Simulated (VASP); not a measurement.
MgH2Rh2:

```
Mg H Rh
1.0
     3.51318    0.00000    0.00000
     0.00000    3.51318    0.00000
     0.00000    0.00000    4.33041
Mg H Rh
1 2 2
Direct
  0.00000 0.00000 0.50000
  0.00000 0.50000 0.00000
  0.50000 0.00000 0.00000
  0.00000 0.00000 0.00000
  0.50000 0.50000 0.00000
```

The cell was generated, and may not be a known phase.

- Program: VASP 6.6.1
- Task: relaxation of cell and atoms
- Functional: PBE
- Potentials or basis: VASP PAW PBE potentials, release 64 (Mg, H, Rh_pv)
- Cutoff: 600 eV
- k mesh: 6 × 6 × 4
- Occupations: gaussian, width 0.1 eV
- Spin: no spin polarisation

At the start: pressure 44.1 GPa; volume 10.69 Å³/atom.

Question: Where does the relaxation end?

Answer: Over 7 steps the energy falls by 355.6 meV/atom and the volume is 13.98 Å³/atom (+30.8 %); space group P4/mmm (No. 123, to 0.1 Å) before and after.

Step by step:
```
step  energy change (eV)  largest force (eV/Å)  pressure (GPa)  volume (Å³)
   1              0.0000                0.0000           44.05        53.45
   2             -1.2635                0.0000          -10.66        79.56
   3             -1.6711                0.0000            0.12        68.59
   4             -1.7758                0.0000            0.45        69.35
   5             -1.7774                0.0000            0.57        69.46
   6             -1.7774                0.0000            0.55        69.44
   7             -1.7781                0.0000           -0.11        69.91
```

Final structure:
```xyz
5
Lattice="3.7666 0.0000 0.0000 0.0000 3.7666 0.0000 0.0000 0.0000 4.9274" Properties=species:S:1:pos:R:3 pbc="T T T"
Mg    3.7666    3.7666    2.4637
H     3.7666    1.8833    4.9274
H     1.8833    3.7666    4.9274
Rh    3.7666    3.7666    4.9274
Rh    1.8833    1.8833    0.0000
```

Caveat: the k points lie up to 0.32 Å⁻¹ apart in the final cell, too coarse for converged energies and pressures of a metal; the volume moved by over 15 % at a fixed basis, so the end points are rough.

Run time: the PBE cell relaxation behind this (5 atoms in its input) needed 2.3 min of wall time on one MPI rank of Intel Xeon Platinum 8488C (Sapphire Rapids). Launch command: `mpirun -np 1 vasp_std > vasp.out`. The host was shared with other jobs.
